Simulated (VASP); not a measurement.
Input of a VASP 6.6.1 run:

Contents of INCAR:

```
PREC = Accurate
ENCUT = 500
EDIFF = 1E-6
ISMEAR = 0
SIGMA = 0.05
LREAL = F
LASPH = T
NELM = 120
ALGO = Normal
ISIF = 2
LWAVE = F
LCHARG = F
GGA = PE
NBANDS = 13
GGA_COMPAT = F
```

File KPOINTS:

```
regular mesh
0
Gamma
  18 18 18
```

Contents of POSCAR:

```
W
1.0
    0.0000000000      2.0449559711      2.0449559711
    2.0449559711      0.0000000000      2.0449559711
    2.0449559711      2.0449559711      0.0000000000
W
1
Direct
    0.0000000000      0.0000000000      0.0000000000
```

Potentials or basis: VASP PAW PBE potentials, release 64 (W_sv).

Command:

```bash
$ cat potpaw_PBE.64/W_sv/POTCAR > POTCAR
$ mpirun -np 1 vasp_std > vasp.out
```

Estimate the band gap on the k mesh.

zero (bands 7 and 8 overlap by 3.34 eV).

Predict the pressure.

-9.9 GPa.

Caveat: the cell stands under tension; spin-orbit coupling is left out, which moves the levels of the heavy elements.

Timing: the PBE single point behind this needed 31 s on one MPI rank of Intel Xeon 8481C. The host was shared, so the time is rough.
